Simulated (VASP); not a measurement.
Set up this calculation in VASP 6.6.1, as the native input.

```yaml
Task: single point
Functional: PBE
Potentials_or_basis: VASP PAW PBE potentials, release 64 (Sn_d, Ge_d, Te)
Cutoff: 520 eV
k_mesh: 4 × 4 × 4
Occupations: gaussian, width 0.1 eV
Spin: no spin polarisation
Dipole_correction: no
Further_INCAR_settings: ALGO = Normal; EDIFF = 1e-06; NBANDS = 28
```

The structure of SnGeTe2 lies in POSCAR:

```
SnGeTe2
1.0
    4.5363065604      0.0000000000      0.0000000000
    0.0000000000      4.3651425815      0.0000000000
   -0.2234744012      0.0000000000      6.3123167818
Sn Ge Te
1 1 2
Direct
    0.5101039105      0.0000000000      0.4931856227
    0.0464140410      0.5000000000      0.9757055171
    0.9851003705      0.5000000000      0.5239056697
    0.4583816781      0.0000000000      0.0072031906
```

One way to write it, as run:

INCAR

```
SYSTEM = SnGeTe2
  PREC = Accurate
  ENCUT = 520
  EDIFF = 1E-6
  ISMEAR = 0
  SIGMA = 0.1
  LREAL = .FALSE.
  LASPH = .TRUE.
  NELM = 80
  ALGO = Normal
  ISIF = 2
  LWAVE = .FALSE.
  LCHARG = .FALSE.
  GGA = PE
  NBANDS = 28
```

KPOINTS

```
Automatic mesh
0
G
  4 4 4
  0 0 0
```

Potentials or basis: VASP PAW PBE potentials, release 64 (Sn_d, Ge_d, Te).

Command:

```console
$ cat potpaw_PBE.64/Sn_d/POTCAR potpaw_PBE.64/Ge_d/POTCAR potpaw_PBE.64/Te/POTCAR > POTCAR
$ mpirun -np 1 vasp_std > vasp.out
```

It gave:

* Pressure: -0.1 GPa
* Largest force: 0.060 eV/Å
* Band gap on the k mesh: 0.16 eV

Caveat: spin-orbit coupling is left out, which moves the levels of the heavy elements.

Run time: 38 s on 1 thread of Intel(R) Xeon(R) 6975P-C (Granite Rapids) (shared host), peak memory 0.29 GiB.
